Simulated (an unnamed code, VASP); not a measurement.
One calculation of ZnO, two programs

File INCAR:

```
SYSTEM = ZnO
PREC = Accurate
ENCUT = 520
EDIFF = 1E-6
ISMEAR = 0
SIGMA = 0.05
LREAL = .False.
LASPH = .True.
NELM = 120
ALGO = Normal
ISIF = 2
LWAVE = .False.
LCHARG = .False.
LDIPOL = .True.
IDIPOL = 3
DIPOL = 0.5 0.5 0.357
GGA = PE
IVDW = 12
NBANDS = 26
GGA_COMPAT = .False.
NELMDL = -8
```

Contents of KPOINTS:

```
Automatic mesh
0
Gamma
  9 9 1
  0 0 0
```

File POSCAR:

```
ZnO
1.0
    3.2718507611      0.0000000000      0.0000000000
   -1.6359253806      2.8335058765      0.0000000000
    0.0000000000      0.0000000000     17.5000000000
Zn O
2 2
Direct
    0.3333333333      0.6666666667      0.2571428571
    0.3333333333      0.6666666667      0.4571428571
    0.6666666667      0.3333333333      0.2571428571
    0.6666666667      0.3333333333      0.4571428571
```

Input for the unnamed code:

```yaml
crystal:
  lattice:
    - [3.2718507611, 0.0, 0.0]
    - [-1.6359253806, 2.8335058765, 0.0]
    - [0.0, 0.0, 17.5]
  atoms:
    - { symbol: Zn, position: [0.3333333333, 0.6666666667, 0.2571428571] }
    - { symbol: O, position: [0.6666666667, 0.3333333333, 0.2571428571] }
    - { symbol: Zn, position: [0.3333333333, 0.6666666667, 0.4571428571] }
    - { symbol: O, position: [0.6666666667, 0.3333333333, 0.4571428571] }
basis:
  ecutwfc: 420
kpoints:
  mp_grid: { grid: [9, 9, 1] }
hamiltonian:
  xc: pbe
  pseudopotentials: { kind: paw, paw: { folder: soft_1 } }
  dispersion: d3bj
scf:
  occupations: { method: gaussian, width: 0.05 }
output:
  forces: true
  eigenvalues: true
  write_density: true
  write_potential: true
  elf: true
  volumetric_format: npy
efield:
  axis: 3
  dipole_correction: true
  ramp_width: 0.04
```

Alike in both runs: task single point; functional PBE; dispersion D3(BJ); k mesh 9 × 9 × 1; occupations gaussian, width 0.05 eV; no spin polarisation.

```csv
,VASP,unnamed code
version,VASP 6.6.1,unnamed code
potentials or method,"VASP PAW PBE potentials, release 64 (Zn, O), cutoff 520 eV","scalar-relativistic, plane waves, PAW"
valence electrons in the cell,36,36
```

|  | VASP | unnamed code | unnamed code less VASP |
| --- | --- | --- | --- |
| gap on the k mesh at the Fermi level (eV) | 1.21 | 1.20 | -0.009 |
| least direct gap on the mesh (eV) | 1.21 | 1.20 | -0.009 |
| rms of the force components (eV/Å) | 0.042 | 0.042 | -0.0001 |

The unnamed code's warnings: xc potential rough in thin density.

Run times:

|  | unnamed code | VASP |
| --- | --- | --- |
| wall time | 4.2 s | not given |
| run on | 1 thread | 1 core |
| processor | AMD EPYC 7R43 (Zen 3) | Intel Xeon Platinum 8259CL (Skylake/Cascade Lake) |
| launch command | `dft run input.yaml --threads 1 --pin off --max-ram 3072MiB --backend cpu --events-out ev --progress --plain --runs-dir out` | `mpirun -np 1 vasp_std > vasp.out` |

Each run was timed once on a host shared with other jobs, which can slow it. A run may also have computed things that aren't shown. The unnamed code was a development build.
